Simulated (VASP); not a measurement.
# GaSi11N15 (a cell with a defect) (vacancy hop of N beside Ga) in VASP: further runs

The runs below take GaSi11N15 (a cell with a defect) (vacancy hop of N beside Ga) through single point, with PBE.

Everything below comes from runs of VASP 6.6.1. Logs are shortened: lines on timing, memory, paths and dates and some standing lists are left out, and cuts for length are marked.

**1. The cell of the first run**

The cell holds a defect, 27 atoms: a = 7.663 Å, b = 7.663 Å, c = 5.852 Å, α = 90.00°, β = 90.00°, γ = 120.00°.

**2. Single point, PBE**

The input, INCAR:

```
SYSTEM = GaSi11N15
  ALGO = Normal
  EDIFF = 1E-6
  ENCUT = 520
  GGA = PE
  GGA_COMPAT = .FALSE.
  ISIF = 2
  ISMEAR = -1
  LASPH = .TRUE.
  LCHARG = .TRUE.
  LELF = .TRUE.
  LREAL = .FALSE.
  LVHAR = .TRUE.
  LWAVE = .FALSE.
  NBANDS = 85
  NELM = 120
  PREC = Accurate
  SIGMA = 0.01
```

The input, KPOINTS:

```
k-points
0
G
  1 1 1
  0 0 0
```

The input, POSCAR:

```
GaSi11N15
1.0
    7.6633883300      0.0000000000      0.0000000000
   -3.8316941700      6.6366889800      0.0000000000
    0.0000000000      0.0000000000      5.8522780000
Si N Ga
11 15 1
Direct
    0.2294435271      0.8262240428      0.3815527902
    0.3932280453      0.2295846626      0.1223807208
    0.8214760532      0.5802039257      0.1225955090
    0.1662361257      0.4131608409      0.3696001796
    0.5951833170      0.7572000157      0.3696603271
    0.7721436951      0.1674930079      0.1231549492
    0.2315223473      0.8284619057      0.8610686300
    0.8236779232      0.5786899178      0.6233020714
    0.1668235659      0.4143730418      0.8758575720
    0.5961199207      0.7573559670      0.8761364378
    0.7746883713      0.1506153148      0.6238017059
    0.3367231875      0.6732555968      0.3773850114
    0.6570880503      0.3210840536      0.1246133557
    0.9629479182      0.6636593960      0.3772178970
    0.2912773509      0.9668993107      0.1222728995
    0.6601216161      0.6800974121      0.1231190658
    0.3054881472      0.2963473211      0.3549503287
    0.0238532201      0.3587758907      0.1227838117
    0.7316135400      0.0195659312      0.3675888261
    0.3379816369      0.6746074757      0.8670162286
    0.9639855964      0.6643024878      0.8682135401
    0.6202794597      1.2418813093      0.6292069515
    0.6557611030      0.6737902007      0.6226197730
    0.3063334667      0.2978706710      0.8902037805
    0.0283094355      0.3390704321      0.6227981651
    0.7351020435      0.0193852688      0.8794168698
    0.4079925444      0.2716438883      0.6223732024
```

Potentials or basis: VASP PAW PBE potentials, release 64 (Si, N, Ga_d).

The run is started by

```sh
$ cat potpaw_PBE.64/Si/POTCAR potpaw_PBE.64/N/POTCAR potpaw_PBE.64/Ga_d/POTCAR > POTCAR
$ mpirun -np 1 vasp_gam > vasp.out
```

OUTCAR:

```text
SYSTEM = GaSi11N15
   EDIFF = 1E-6
   ENCUT = 520
   GGA = PE
   ISIF = 2
   ISMEAR = -1
   LASPH = .TRUE.
   LREAL = .FALSE.
   NELM = 120
   PREC = Accurate

 ion  position               nearest neighbor table
   1  0.229  0.826  0.382-  12 1.74  15 1.78  14 1.78   7 2.81   4 2.95   7 3.05   8 3.06   2 3.09
                             5 3.10   3 3.12
   2  0.393  0.230  0.122-  17 1.71  24 1.71  15 1.76  13 1.78  27 2.94  27 2.94   3 3.03   7 3.08
                             4 3.09   1 3.09   9 3.09
   3  0.821  0.580  0.123-  13 1.74  16 1.75  14 1.76  21 1.77   8 2.92   8 2.93   6 2.99   2 3.03
                            10 3.04   5 3.05   1 3.12   7 3.14
   4  0.166  0.413  0.370-  17 1.70  18 1.73  25 1.74  12 1.75   9 2.89   1 2.95   9 2.96  27 2.97
                             6 3.01   5 3.01  11 3.04   2 3.09
   5  0.595  0.757  0.370-  16 1.72  19 1.74  12 1.75  23 1.76  10 2.89  10 2.96  11 3.01   4 3.01
                             3 3.05   8 3.09   6 3.09   1 3.10
   6  0.772  0.167  0.123-  18 1.74  19 1.75  26 1.76  13 1.79  11 2.93  11 2.93   3 2.99   4 3.01
                             9 3.02   5 3.09  10 3.09
   7  0.232  0.828  0.861-  20 1.74  15 1.78  21 1.79   1 2.81   9 2.96   1 3.05   8 3.06   2 3.08
                            10 3.10   3 3.14
   8  0.824  0.579  0.623-  21 1.71  14 1.72  23 1.77  22 2.25  27 2.86   3 2.92   3 2.93   1 3.06
                             7 3.06  10 3.08   5 3.09  11 3.11
   9  0.167  0.414  0.876-  24 1.70  18 1.73  25 1.74  20 1.76   4 2.89   7 2.96   4 2.96  27 2.97
                            10 3.01   6 3.02  11 3.04   2 3.09
  10  0.596  0.757  0.876-  16 1.72  26 1.74  20 1.75  23 1.76   5 2.89   5 2.96  11 3.00   9 3.01
                             3 3.04   8 3.08   6 3.09   7 3.10
  11  0.775  0.151  0.624-  22 1.65  19 1.74  26 1.74  25 1.75   6 2.93   6 2.93  10 3.00   5 3.01
                             9 3.04   4 3.04   8 3.11
  12  0.337  0.673  0.377-   1 1.74   5 1.75   4 1.75
  13  0.657  0.321  0.125-   3 1.74   2 1.78   6 1.79
  14  0.963  0.664  0.377-   8 1.72   3 1.76   1 1.78
  15  0.291  0.967  0.122-   2 1.76   1 1.78   7 1.78
  16  0.660  0.680  0.123-  10 1.72   5 1.72   3 1.75
  17  0.305  0.296  0.355-   4 1.70   2 1.71  27 1.80
  18  0.024  0.359  0.123-   4 1.73   9 1.73   6 1.74
  19  0.732  0.020  0.368-   5 1.74  11 1.74   6 1.75
  20  0.338  0.675  0.867-   7 1.74  10 1.75   9 1.76
  21  0.964  0.664  0.868-   8 1.71   3 1.77   7 1.79
  22  0.620  0.242  0.629-  11 1.65  27 1.75   8 2.25
  23  0.656  0.674  0.623-   5 1.76  10 1.76   8 1.77
  24  0.306  0.298  0.890-   9 1.70   2 1.71  27 1.81
  25  0.028  0.339  0.623-   4 1.74   9 1.74  11 1.75
  26  0.735  0.019  0.879-  10 1.74  11 1.74   6 1.76
  27  0.408  0.272  0.622-  22 1.75  17 1.80  24 1.81   8 2.86   2 2.94   2 2.94   4 2.97   9 2.97

  LATTYP: Found a hexagonal cell.
 ALAT       =     7.6633883300
 C/A-ratio  =     0.7636671597

  Lattice vectors:

 A1 = (   7.6633883300,   0.0000000000,   0.0000000000)
 A2 = (  -3.8316941700,   6.6366889800,   0.0000000000)
 A3 = (   0.0000000000,   0.0000000000,   5.8522780000)

Analysis of symmetry for initial positions (statically):
=====================================================================
 Subroutine PRICEL returns:
 Original cell was already a primitive cell.

 Routine SETGRP: Setting up the symmetry group for a
 hexagonal supercell.

 Subroutine GETGRP returns: Found  1 space group operations
 (whereof  1 operations were pure point group operations)
 out of a pool of 24 trial point group operations.

The static configuration has the point symmetry C_1 .

Analysis of symmetry for dynamics (positions and initial velocities):
=====================================================================
 Subroutine PRICEL returns:
 Original cell was already a primitive cell.

 Routine SETGRP: Setting up the symmetry group for a
 hexagonal supercell.

 Subroutine GETGRP returns: Found  1 space group operations
 (whereof  1 operations were pure point group operations)
 out of a pool of 24 trial point group operations.

The dynamic configuration has the point symmetry C_1 .

 Subroutine INISYM returns: Found  1 space group operations
 (whereof  1 operations are pure point group operations),
 and found     1 'primitive' translations

----------------------------------------------------------------------------------------

                                     Primitive cell

  volume of cell :     297.6441

  direct lattice vectors                    reciprocal lattice vectors
     7.663388330  0.000000000  0.000000000     0.130490582  0.075338772  0.000000000
    -3.831694170  6.636688980  0.000000000     0.000000000  0.150677545  0.000000000
     0.000000000  0.000000000  5.852278000     0.000000000  0.000000000  0.170873632

  length of vectors
     7.663388330  7.663388339  5.852278000     0.150677545  0.150677545  0.170873632

  position of ions in fractional coordinates (direct lattice)
     0.229443527  0.826224043  0.381552790
     0.393228045  0.229584663  0.122380721
     0.821476053  0.580203926  0.122595509
     0.166236126  0.413160841  0.369600180
     0.595183317  0.757200016  0.369660327
     0.772143695  0.167493008  0.123154949
[... 19 lines left out ...]
     0.735102043  0.019385269  0.879416870
     0.407992544  0.271643888  0.622373202

  ion indices of the primitive-cell ions
   primitive index   ion index
                 1           1
                 2           2
                 3           3
                 4           4
                 5           5
                 6           6
[... 19 lines left out ...]
                26          26
                27          27

----------------------------------------------------------------------------------------

 KPOINTS: k-points

Automatic generation of k-mesh.
 Grid dimensions read from file:
 generate k-points for:    1    1    1

 Generating k-lattice:

  Cartesian coordinates                     Fractional coordinates (reciprocal lattice)
     0.130490582  0.075338772  0.000000000     1.000000000  0.000000000  0.000000000
     0.000000000  0.150677545  0.000000000     0.000000000  1.000000000  0.000000000
     0.000000000  0.000000000  0.170873632     0.000000000  0.000000000  1.000000000

  Length of vectors
     0.150677545  0.150677545  0.170873632

  Shift w.r.t. Gamma in fractional coordinates (k-lattice)
     0.000000000  0.000000000  0.000000000

 Subroutine IBZKPT returns following result:
 ===========================================

 Found      1 irreducible k-points:

 Following reciprocal coordinates:
            Coordinates               Weight
  0.000000  0.000000  0.000000      1.000000
   k-points           NKPTS =      1   k-points in BZ     NKDIM =      1   number of bands    NBANDS=     85
   number of dos      NEDOS =    301   number of ions     NIONS =     27
   total plane-waves  NPLWV = 172800
   dimension x,y,z NGX =    60 NGY =   60 NGZ =   48
   dimension x,y,z NGXF=   120 NGYF=  120 NGZF=   96
   ions per type =              11  15   1
   NGX,Y,Z   is equivalent  to a cutoff of  13.02, 13.02, 13.64 a.u.
   NGXF,Y,Z  is equivalent  to a cutoff of  26.03, 26.03, 27.27 a.u.
 SYSTEM =  GaSi11N15
   PREC   = accura    normal or accurate (medium, high low for compatibility)
   ISTART =      0    job   : 0-new  1-cont  2-samecut
   ICHARG =      2    charge: 1-file 2-atom 10-const
   ISPIN  =      1    spin polarized calculation?
   LNONCOLLINEAR =      F non collinear calculations
   LSORBIT =      F    spin-orbit coupling
   LASPH  =      T    aspherical Exc in radial PAW
   ENCUT  =  520.0 eV  38.22 Ry    6.18 a.u.  14.25 14.25 10.88*2*pi/ulx,y,z
   NELM   =    120;   NELMIN=  2; NELMDL= -5     # of ELM steps
   EDIFF  = 0.1E-05   stopping-criterion for ELM
   LREAL  =      F    real-space projection
   EDIFFG = 0.1E-04   stopping-criterion for IOM
   NSW    =      0    number of steps for IOM
   IBRION =     -1    ionic relax: 0-MD 1-quasi-New 2-CG
   NFREE  =      0    steps in history (QN), initial steepest desc. (CG)
   ISIF   =      2    stress and relaxation
   ISYM   =      2    0-nonsym 1-usesym 2-fastsym
   POTIM  = 0.5000    time-step for ionic-motion
   TEBEG  =    0.0;   TEEND  =   0.0 temperature during run
   PSTRESS=    0.0 pullay stress
   NELECT =     132.0000    total number of electrons
   NUPDOWN=      -1.0000    fix difference up-down
   EMIN   =  10.00;   EMAX   =-10.00  energy-range for DOS
   EFERMI =   0.00;   METHOD = LEGACY
   ISMEAR =    -1;   SIGMA  =   0.01  broadening in eV -4-tet -1-fermi 0-gaus
   EFERMI_NEDOS =   21; number of points for ismear=-14 and -15
   IALGO  =     38    algorithm
   IMIX   =      4    mixing-type and parameters
     AMIX     =   0.40;   BMIX     =  1.00
     AMIX_MAG =   1.60;   BMIX_MAG =  1.00
  volume/ion in A,a.u.               =      11.02        74.39
  Fermi-wavevector in a.u.,A,eV,Ry     =   1.248438  2.359206 21.206013  1.558598
  Thomas-Fermi vector in A             =   2.382525
   LORBIT       =      0    0 simple, 1 ext, 2 COOP (PROOUT), +10 PAW based schemes
   GGA     = PE    functional components
   LHFCALC =     F    Hartree Fock is set to
   AEXX    =    0.0000 exact exchange contribution
   IVDW    =     0    specifies the selected vdW correction
   LEPSILON=     F    determine dielectric tensor
   LRPA    =     F    only Hartree local field effects (RPA)
 non-spin polarized calculation
  energy-cutoff  :      520.00
  volume of cell :      297.64
 maximum number of plane-waves:      3980
 NGX is ok and might be reduce to    60
   NGX = 29   NGY = 29   NGZ = 21

 number of electron     132.0000001 magnetization

 Free energy of the ion-electron system (eV)
  ---------------------------------------------------
  ext. energy  EPLUGINS =         0.00000000
  ---------------------------------------------------
  free energy    TOTEN  =      -207.24413858 eV

  energy without entropy =     -207.24413858  energy(sigma->0) =     -207.24413858

 E-fermi :   7.0766     XC(G=0): -10.6549

 val. band max:        6.7609073204   @ k =   0.0000   0.0000   0.0000
 cond. band min:       9.5638637214   @ k =   0.0000   0.0000   0.0000
 fundamental gap:      2.8029564010
 Fermi energy:         7.0766014178

 k-point     1 :       0.0000    0.0000    0.0000
  band No.  band energies     occupation
      1     -11.6542      2.00000
      2     -10.3976      2.00000
      3     -10.1799      2.00000
      4      -9.6733      2.00000
      5      -9.5027      2.00000
      6      -9.4414      2.00000
[... 70 lines left out ...]
     77      11.6145      0.00000
     78      11.9883      0.00000
 [bands above 78 left out]

------------------------ aborting loop because EDIFF is reached ----------------------------------------

  FORCE on cell =-STRESS in cart. coord.  units (eV):
  Direction    XX          YY          ZZ          XY          YZ          ZX
  --------------------------------------------------------------------------------------
  -------------------------------------------------------------------------------------
  Total        1.5929147     -6.8291565     20.2571266     -2.6513759      0.3766922      0.2437476
  in kB        8.5744416    -36.7604144    109.0413394    -14.2719935      2.0276826      1.3120600
  external PRESSURE =      26.9517888 kB  Pullay stress =       0.0000000 kB

 VOLUME and BASIS-vectors are now :
 -----------------------------------------------------------------------------
  energy-cutoff  :      520.00
  volume of cell :      297.64
      direct lattice vectors                 reciprocal lattice vectors
     7.663388330  0.000000000  0.000000000     0.130490582  0.075338772  0.000000000
    -3.831694170  6.636688980  0.000000000     0.000000000  0.150677545  0.000000000
     0.000000000  0.000000000  5.852278000     0.000000000  0.000000000  0.170873632

 POSITION                                       TOTAL-FORCE (eV/Angst)
 -----------------------------------------------------------------------------------
     -1.40752      5.48339      2.23295        -0.235875     -0.334693     -0.145209
      2.13376      1.52368      0.71621         0.088340      0.006963      0.005037
      4.07213      3.85063      0.71746        -0.032281     -0.011999      0.015495
     -0.30917      2.74202      2.16300         0.016604     -0.010962     -0.052870
      1.65976      5.02530      2.16335         0.060024     -0.090578      0.084914
      5.27546      1.11160      0.72074        -0.140673     -0.017456     -0.000782
[... 19 lines left out ...]
      5.55909      0.12865      5.14659        -0.255063     -0.058031     -0.087512
      2.08575      1.80282      3.64230        -0.522971     -0.697039      0.013641
 -----------------------------------------------------------------------------------
    total drift:                               -0.000817     -0.000814     -0.000070

  FREE ENERGIE OF THE ION-ELECTRON SYSTEM (eV)
  ---------------------------------------------------
  free  energy   TOTEN  =      -207.2441385801 eV

  energy  without entropy=     -207.2441385801  energy(sigma->0) =     -207.24413858
```

Run time: 48 s. Hardware: 1 thread of Intel Xeon Platinum 8375C at 2.90GHz (Ice Lake), shared host; peak memory 0.42 GiB.

Results:

* Free energy: -207.2441 eV
* Pressure: 2.7 GPa
* Largest force: 3.778 eV/Å
* Band gap on the k mesh: 2.80 eV

Forces in eV/Å, atoms in the order of the input:
```
Si  -0.236 -0.335 -0.145
Si   0.088  0.007  0.005
Si  -0.032 -0.012  0.015
Si   0.017 -0.011 -0.053
Si   0.060 -0.091  0.085
Si  -0.141 -0.017 -0.001
Si  -0.329 -0.450  0.204
Si  -0.074 -1.080  0.007
Si   0.017 -0.031  0.052
Si   0.040 -0.097 -0.086
Si   0.371  0.147 -0.017
N   -0.011 -0.049 -0.014
N   -0.077  0.025 -0.003
N   -0.058 -0.163  0.058
N    0.151  0.055  0.000
N   -0.006  0.038 -0.004
N   -0.041 -0.095 -0.077
N   -0.028 -0.092 -0.003
N   -0.203 -0.065  0.067
N   -0.028 -0.063  0.027
N   -0.074 -0.164 -0.034
N    1.125  3.606 -0.094
N   -0.005 -0.227  0.003
N   -0.032 -0.082  0.083
N    0.284  0.000 -0.002
N   -0.255 -0.058 -0.088
Ga  -0.523 -0.697  0.014
```

Caveat: the k points lie up to 1.07 Å⁻¹ apart.

**3. Single point, PBE**

The input, INCAR:

```
  ALGO = Normal
  EDIFF = 1E-6
  ENCUT = 520
  GGA = PE
  GGA_COMPAT = F
  ISIF = 2
  ISMEAR = -1
  LASPH = T
  LCHARG = F
  LREAL = F
  LWAVE = F
  NBANDS = 85
  NELM = 120
  PREC = Accurate
  SIGMA = 0.01
```

The input, KPOINTS:

```
k-points
0
Gamma
  1 1 1
```

The input, POSCAR:

```
GaSi11N15
1.0
    7.6633883300      0.0000000000      0.0000000000
   -3.8316941700      6.6366889800      0.0000000000
    0.0000000000      0.0000000000      5.8522780000
Si N Ga
11 15 1
Direct
    0.2280073480      0.8151955013      0.3706452428
    0.4007117597      0.2276700030      0.1228408835
    0.8220843782      0.5931947409      0.1228627553
    0.1732474913      0.3990015214      0.3706303768
    0.5968864923      0.7692524112      0.3738067467
    0.7669018003      0.1759235672      0.1228470349
    0.2279869834      0.8151466818      0.8751250368
    0.8213263834      0.5874017920      0.6228526738
    0.1732351812      0.3989638520      0.8750551495
    0.5968947388      0.7692537673      0.8718974047
    0.7787664721      0.1745026780      0.6228436175
    0.3339636533      0.6631769265      0.3778031392
    0.6619565337      0.3329143503      0.1228494272
    0.9663049708      0.6715865416      0.3754473045
    0.3060225791      0.9643034379      0.1228591670
    0.6715344063      0.7048245012      0.1228528447
    0.3158972790      0.2863857272      0.3610356514
    0.0273228853      0.3408035252      0.1228454971
    0.7039820775      0.0312692068      0.3728903514
    0.3339593625      0.6631508593      0.8679174161
    0.9662966594      0.6715725286      0.8702684664
    0.6824858800      1.3312248060      0.6228465223
    0.6697392171      0.6997368739      0.6228516485
    0.3158262234      0.2862814584      0.8846285156
    0.0388814496      0.3239130245      0.6228384913
    0.7039948764      0.0312713163      0.8728025224
    0.3979349813      0.2075949324      0.6228222583
```

Potentials or basis: VASP PAW PBE potentials, release 64 (Si, N, Ga_d).

The run is started by

```sh
$ cat potpaw_PBE.64/Si/POTCAR potpaw_PBE.64/N/POTCAR potpaw_PBE.64/Ga_d/POTCAR > POTCAR
$ mpirun -np 1 vasp_gam > vasp.out
```

It took 42 s on 1 thread of Intel Xeon Platinum 8375C at 2.90GHz (Ice Lake), shared host; peak memory 0.42 GiB.

Results (log left out):

- Free energy: -209.6195 eV
- Pressure: 2.8 GPa
- Largest force: 0.028 eV/Å
- Band gap on the k mesh: 2.86 eV

Forces in eV/Å, atoms in the order of the input:
```
Si  -0.013 -0.009 -0.014
Si   0.003 -0.006  0.000
Si   0.001  0.010  0.000
Si  -0.005  0.001  0.011
Si   0.004 -0.006  0.000
Si   0.000 -0.002  0.000
Si  -0.013 -0.008  0.013
Si  -0.003  0.023  0.000
Si  -0.005  0.001 -0.010
Si   0.004 -0.006  0.000
Si   0.007 -0.006  0.000
N    0.015 -0.008 -0.001
N   -0.008 -0.005  0.000
N   -0.008 -0.003  0.010
N    0.004  0.025  0.000
N   -0.005  0.001  0.000
N    0.009 -0.011  0.003
N    0.006  0.001  0.000
N    0.000  0.005  0.006
N    0.016 -0.008  0.001
N   -0.008 -0.003 -0.009
N   -0.004 -0.015  0.000
N    0.005 -0.001  0.000
N    0.008 -0.010 -0.003
N    0.000  0.007  0.000
N    0.000  0.005 -0.006
Ga  -0.011  0.026  0.000
```

Stress tensor (GPa, compression positive):
```
 0.32 -0.43  0.00
-0.43 -3.72  0.00
 0.00  0.00 11.73
```

Levels at points of the mesh, in eV from the valence-band top:
```
           k point  band 64  band 65  band 66  band 67  band 68  band 69
(0.00, 0.00, 0.00)    -0.66    -0.52     0.00     2.86     3.15     4.17
```

Caveat: the k points lie up to 1.07 Å⁻¹ apart.
